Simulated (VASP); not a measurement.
# Sc3PIr4 (Pmmm) in VASP: further runs

Runs on Sc3PIr4. Level: PBE. Tasks: single point.

Program: VASP 6.6.1. These are calculated values, not measurements. Logs are shortened: lines on timing, memory, paths and dates and some standing lists are left out, and cuts for length are marked.

**1. The cell of the first run**

Symmetry: Pmmm, No. 47, orthorhombic system. Conventional cell: a = 3.141 Å, b = 3.606 Å, c = 11.845 Å, α = 90.00°, β = 90.00°, γ = 90.00°. Sc (site symmetry mm2) has 8 Ir at 2.79 to 2.84 Å and 5 Sc at 3.07 to 3.61 Å and 2 P at 3.26 Å within 3.7 Å. Within 3.7 Å of Sc (site symmetry mmm) lie 8 Ir at 2.84 Å and 6 Sc at 3.07 to 3.61 Å. P (site symmetry mmm) has 4 Ir at 2.29 Å within 3.0 Å. Ir (site symmetry mm2) has 2 P at 2.29 Å and 4 Sc at 2.79 Å and 2 Ir at 2.83 to 2.98 Å within 3.0 Å. Ir (site symmetry mm2) has 8 Sc at 2.84 Å and 6 Ir at 2.98 to 3.61 Å within 3.7 Å.

**2. Single point, PBE**

Input file INCAR:

```
  PREC = Accurate
  ENCUT = 520
  EDIFF = 1E-6
  ISMEAR = 0
  SIGMA = 0.1
  LREAL = False
  LASPH = True
  NELM = 60
  ALGO = Normal
  ISIF = 2
  LWAVE = False
  LCHARG = False
  GGA = PE
  NBANDS = 47
```

Input file KPOINTS:

```
regular mesh
0
Gamma
  10 8 4
```

Input file POSCAR:

```
Sc3PIr4
1.0
    3.1407025411      0.0000000000      0.0000000000
    0.0000000000      3.6056835981      0.0000000000
    0.0000000000      0.0000000000     11.8450567582
Sc P Ir
3 1 4
Direct
    0.5000000000      0.0000000000      0.7407413783
    0.5000000000      0.0000000000      0.0000000000
    0.5000000000      0.0000000000      0.2592586217
    0.0000000000      0.0000000000      0.5000000000
    0.0000000000      0.5000000000      0.6195702881
    0.0000000000      0.5000000000      0.8707723633
    0.0000000000      0.5000000000      0.1292276367
    0.0000000000      0.5000000000      0.3804297119
```

Potentials or basis: VASP PAW PBE potentials, release 64 (Sc_sv, P, Ir).

Started as:

```console
cat potpaw_PBE.64/Sc_sv/POTCAR potpaw_PBE.64/P/POTCAR potpaw_PBE.64/Ir/POTCAR > POTCAR
mpirun -np 1 vasp_std > vasp.out
```

OUTCAR:

```text
PREC = Accurate
   ENCUT = 520
   EDIFF = 1E-6
   ISMEAR = 0
   LREAL = False
   LASPH = True
   NELM = 60
   ISIF = 2
   GGA = PE

 ion  position               nearest neighbor table
   1  0.500  0.000  0.741-   5 2.79   5 2.79   5 2.79   5 2.79   6 2.84   6 2.84   6 2.84   6 2.84
                             2 3.07
   2  0.500  0.000  0.000-   6 2.84   7 2.84   6 2.84   7 2.84   6 2.84   7 2.84   6 2.84   7 2.84
                             1 3.07   3 3.07
   3  0.500  0.000  0.259-   8 2.79   8 2.79   8 2.79   8 2.79   7 2.84   7 2.84   7 2.84   7 2.84
                             2 3.07
   4  0.000  0.000  0.500-   5 2.29   8 2.29   5 2.29   8 2.29
   5  0.000  0.500  0.620-   4 2.29   4 2.29   1 2.79   1 2.79   1 2.79   1 2.79   8 2.83   6 2.98

   6  0.000  0.500  0.871-   2 2.84   2 2.84   2 2.84   2 2.84   1 2.84   1 2.84   1 2.84   1 2.84
                             5 2.98   7 3.06
   7  0.000  0.500  0.129-   2 2.84   2 2.84   2 2.84   2 2.84   3 2.84   3 2.84   3 2.84   3 2.84
                             8 2.98   6 3.06
   8  0.000  0.500  0.380-   4 2.29   4 2.29   3 2.79   3 2.79   3 2.79   3 2.79   5 2.83   7 2.98

  LATTYP: Found a simple orthorhombic cell.
 ALAT       =     3.1407025411
 B/A-ratio  =     1.1480500146
 C/A-ratio  =     3.7714672444

  Lattice vectors:

 A1 = (   3.1407025411,   0.0000000000,   0.0000000000)
 A2 = (   0.0000000000,   3.6056835981,   0.0000000000)
 A3 = (   0.0000000000,   0.0000000000,  11.8450567582)

Analysis of symmetry for initial positions (statically):
=====================================================================
 Subroutine PRICEL returns:
 Original cell was already a primitive cell.

 Routine SETGRP: Setting up the symmetry group for a
 simple orthorhombic supercell.

 Subroutine GETGRP returns: Found  8 space group operations
 (whereof  8 operations were pure point group operations)
 out of a pool of  8 trial point group operations.

The static configuration has the point symmetry D_2h.

Analysis of symmetry for dynamics (positions and initial velocities):
=====================================================================
 Subroutine PRICEL returns:
 Original cell was already a primitive cell.

 Routine SETGRP: Setting up the symmetry group for a
 simple orthorhombic supercell.

 Subroutine GETGRP returns: Found  8 space group operations
 (whereof  8 operations were pure point group operations)
 out of a pool of  8 trial point group operations.

The dynamic configuration has the point symmetry D_2h.

 Subroutine INISYM returns: Found  8 space group operations
 (whereof  8 operations are pure point group operations),
 and found     1 'primitive' translations

----------------------------------------------------------------------------------------

                                     Primitive cell

  volume of cell :     134.1379

  direct lattice vectors                    reciprocal lattice vectors
     3.140702541  0.000000000  0.000000000     0.318400099  0.000000000  0.000000000
     0.000000000  3.605683598  0.000000000     0.000000000  0.277339920  0.000000000
     0.000000000  0.000000000 11.845056758     0.000000000  0.000000000  0.084423403

  length of vectors
     3.140702541  3.605683598 11.845056758     0.318400099  0.277339920  0.084423403

  position of ions in fractional coordinates (direct lattice)
     0.500000000  0.000000000  0.740741378
     0.500000000  0.000000000  0.000000000
     0.500000000  0.000000000  0.259258622
     0.000000000  0.000000000  0.500000000
     0.000000000  0.500000000  0.619570288
     0.000000000  0.500000000  0.870772363
     0.000000000  0.500000000  0.129227637
     0.000000000  0.500000000  0.380429712

  ion indices of the primitive-cell ions
   primitive index   ion index
                 1           1
                 2           2
                 3           3
                 4           4
                 5           5
                 6           6
                 7           7
                 8           8

----------------------------------------------------------------------------------------

 KPOINTS: regular mesh

Automatic generation of k-mesh.
 Grid dimensions read from file:
 generate k-points for:   10    8    4

 Generating k-lattice:

  Cartesian coordinates                     Fractional coordinates (reciprocal lattice)
     0.031840010  0.000000000  0.000000000     0.100000000  0.000000000  0.000000000
     0.000000000  0.034667490  0.000000000     0.000000000  0.125000000  0.000000000
     0.000000000  0.000000000  0.021105851     0.000000000  0.000000000  0.250000000

  Length of vectors
     0.031840010  0.034667490  0.021105851

  Shift w.r.t. Gamma in fractional coordinates (k-lattice)
     0.000000000  0.000000000  0.000000000

 Subroutine IBZKPT returns following result:
 ===========================================

 Found     90 irreducible k-points:

 Following reciprocal coordinates:
            Coordinates               Weight
  0.000000  0.000000  0.000000      1.000000
  0.100000  0.000000  0.000000      2.000000
  0.200000  0.000000  0.000000      2.000000
  0.300000  0.000000  0.000000      2.000000
  0.400000  0.000000  0.000000      2.000000
  0.500000  0.000000  0.000000      1.000000
[... 16 lines left out ...]
  0.400000  0.375000  0.000000      4.000000
  0.500000  0.375000  0.000000      2.000000
 [... further k-points ...]
   k-points           NKPTS =     90   k-points in BZ     NKDIM =     90   number of bands    NBANDS=     47
   number of dos      NEDOS =    301   number of ions     NIONS =      8
   total plane-waves  NPLWV =  60480
   dimension x,y,z NGX =    24 NGY =   28 NGZ =   90
   dimension x,y,z NGXF=    48 NGYF=   56 NGZF=  180
   ions per type =               3   1   4
   NGX,Y,Z   is equivalent  to a cutoff of  12.70, 12.91, 12.63 a.u.
   NGXF,Y,Z  is equivalent  to a cutoff of  25.41, 25.82, 25.26 a.u.
 SYSTEM =  unknown system
   PREC   = accura    normal or accurate (medium, high low for compatibility)
   ISTART =      0    job   : 0-new  1-cont  2-samecut
   ICHARG =      2    charge: 1-file 2-atom 10-const
   ISPIN  =      1    spin polarized calculation?
   LNONCOLLINEAR =      F non collinear calculations
   LSORBIT =      F    spin-orbit coupling
   LASPH  =      T    aspherical Exc in radial PAW
   ENCUT  =  520.0 eV  38.22 Ry    6.18 a.u.   5.84  6.70 22.02*2*pi/ulx,y,z
   NELM   =     60;   NELMIN=  2; NELMDL= -5     # of ELM steps
   EDIFF  = 0.1E-05   stopping-criterion for ELM
   LREAL  =      F    real-space projection
   EDIFFG = 0.1E-04   stopping-criterion for IOM
   NSW    =      0    number of steps for IOM
   IBRION =     -1    ionic relax: 0-MD 1-quasi-New 2-CG
   NFREE  =      0    steps in history (QN), initial steepest desc. (CG)
   ISIF   =      2    stress and relaxation
   ISYM   =      2    0-nonsym 1-usesym 2-fastsym
   POTIM  = 0.5000    time-step for ionic-motion
   TEBEG  =    0.0;   TEEND  =   0.0 temperature during run
   PSTRESS=    0.0 pullay stress
   NELECT =      74.0000    total number of electrons
   NUPDOWN=      -1.0000    fix difference up-down
   EMIN   =  10.00;   EMAX   =-10.00  energy-range for DOS
   EFERMI =   0.00;   METHOD = LEGACY
   ISMEAR =     0;   SIGMA  =   0.10  broadening in eV -4-tet -1-fermi 0-gaus
   EFERMI_NEDOS =   21; number of points for ismear=-14 and -15
   IALGO  =     38    algorithm
   IMIX   =      4    mixing-type and parameters
     AMIX     =   0.40;   BMIX     =  1.00
     AMIX_MAG =   1.60;   BMIX_MAG =  1.00
  volume/ion in A,a.u.               =      16.77       113.15
  Fermi-wavevector in a.u.,A,eV,Ry     =   1.342667  2.537272 24.527955  1.802754
  Thomas-Fermi vector in A             =   2.470802
   LORBIT       =      0    0 simple, 1 ext, 2 COOP (PROOUT), +10 PAW based schemes
   GGA     = PE    functional components
   LHFCALC =     F    Hartree Fock is set to
   AEXX    =    0.0000 exact exchange contribution
   IVDW    =     0    specifies the selected vdW correction
   LEPSILON=     F    determine dielectric tensor
   LRPA    =     F    only Hartree local field effects (RPA)
 non-spin polarized calculation
 Gauss-broadening in eV      SIGMA  =   0.10
  energy-cutoff  :      520.00
  volume of cell :      134.14
 maximum number of plane-waves:      3664
 NGX is ok and might be reduce to    24

 number of electron      73.9999992 magnetization

 Free energy of the ion-electron system (eV)
  ---------------------------------------------------
  ext. energy  EPLUGINS =         0.00000000
  ---------------------------------------------------
  free energy    TOTEN  =       -65.64608310 eV

  energy without entropy =      -65.63043578  energy(sigma->0) =      -65.63825944

 E-fermi :   7.1009     XC(G=0): -12.0925

 val. band max:        7.0992220196   @ k =   0.1000   0.5000   0.2500
 cond. band min:       7.1074734809   @ k =   0.3000   0.1250   0.5000
 fundamental gap:      0.0082514614
 Fermi energy:         7.1008684231

 k-point     1 :       0.0000    0.0000    0.0000
  band No.  band energies     occupation
      1     -41.9833      2.00000
      2     -41.9783      2.00000
      3     -41.9275      2.00000
      4     -20.8327      2.00000
      5     -20.7189      2.00000
      6     -20.5426      2.00000
[... 39 lines left out ...]
     46       9.6822      0.00000
     47       9.8487      0.00000

 k-point     2 :       0.1000    0.0000    0.0000
  band No.  band energies     occupation
      1     -41.9800      2.00000
      2     -41.9751      2.00000
      3     -41.9244      2.00000
      4     -20.8271      2.00000
      5     -20.7145      2.00000
      6     -20.5400      2.00000
[... 39 lines left out ...]
     46       9.7762      0.00000
     47       9.8926      0.00000

 k-point     3 :       0.2000    0.0000    0.0000
  band No.  band energies     occupation
      1     -41.9714      2.00000
      2     -41.9668      2.00000
      3     -41.9164      2.00000
      4     -20.8126      2.00000
      5     -20.7031      2.00000
      6     -20.6030      2.00000
[... 1039 lines left out ...]
     46       9.3980      0.00000
     47      10.0566      0.00000

 k-point    24 :       0.5000    0.3750    0.0000
  band No.  band energies     occupation
      1     -41.9452      2.00000
      2     -41.9407      2.00000
      3     -41.8909      2.00000
      4     -20.8007      2.00000
      5     -20.7973      2.00000
      6     -20.7786      2.00000
[... 39 lines left out ...]
     46       9.3449      0.00000
     47      10.0197      0.00000

 [... further k-points ...]
[... 5 lines left out ...]
  --------------------------------------------------------------------------------------
  -------------------------------------------------------------------------------------
  Total        0.2097911      0.3739415      0.4312063      0.0000000      0.0000000      0.0000000
  in kB        2.5057976      4.4664516      5.1504370      0.0000000      0.0000000      0.0000000
  external PRESSURE =       4.0408954 kB  Pullay stress =       0.0000000 kB

 VOLUME and BASIS-vectors are now :
 -----------------------------------------------------------------------------
  energy-cutoff  :      520.00
  volume of cell :      134.14
      direct lattice vectors                 reciprocal lattice vectors
     3.140702541  0.000000000  0.000000000     0.318400099  0.000000000  0.000000000
     0.000000000  3.605683598  0.000000000     0.000000000  0.277339920  0.000000000
     0.000000000  0.000000000 11.845056758     0.000000000  0.000000000  0.084423403

 POSITION                                       TOTAL-FORCE (eV/Angst)
 -----------------------------------------------------------------------------------
      1.57035      0.00000      8.77412         0.000000     -0.000000     -0.007335
      1.57035      0.00000      0.00000         0.000000      0.000000      0.000000
      1.57035      0.00000      3.07093         0.000000      0.000000      0.007335
      0.00000      0.00000      5.92253         0.000000      0.000000      0.000000
      0.00000      1.80284      7.33885         0.000000     -0.000000      0.056736
      0.00000      1.80284     10.31435         0.000000      0.000000      0.002661
      0.00000      1.80284      1.53071        -0.000000      0.000000     -0.002661
      0.00000      1.80284      4.50621         0.000000      0.000000     -0.056736
 -----------------------------------------------------------------------------------
    total drift:                                0.000000      0.000000     -0.000000

  FREE ENERGIE OF THE ION-ELECTRON SYSTEM (eV)
  ---------------------------------------------------
  free  energy   TOTEN  =       -65.6460831015 eV

  energy  without entropy=      -65.6304357812  energy(sigma->0) =      -65.63825944
```

Wall time 5.6 min (1 thread of Intel Xeon 6975P-C (Granite Rapids), shared host); peak memory 0.57 GiB.

Results:

| Item | Value |
| --- | --- |
| Free energy | -65.6461 eV |
| Pressure | 0.4 GPa |
| Largest force | 0.057 eV/Å |
| Band gap on the k mesh | zero (bands 37 and 38 overlap by 1.78 eV) |

Forces in eV/Å, atoms in the order of the input:
```
Sc   0.000  0.000 -0.007
Sc   0.000  0.000  0.000
Sc   0.000  0.000  0.007
P    0.000  0.000  0.000
Ir   0.000  0.000  0.057
Ir   0.000  0.000  0.003
Ir   0.000  0.000 -0.003
Ir   0.000  0.000 -0.057
```

Stress tensor (GPa, compression positive):
```
0.25 0.00 0.00
0.00 0.45 0.00
0.00 0.00 0.52
```

Caveat: spin-orbit coupling is left out, which moves the levels of the heavy elements.

(Continued in part 2 of 2.)
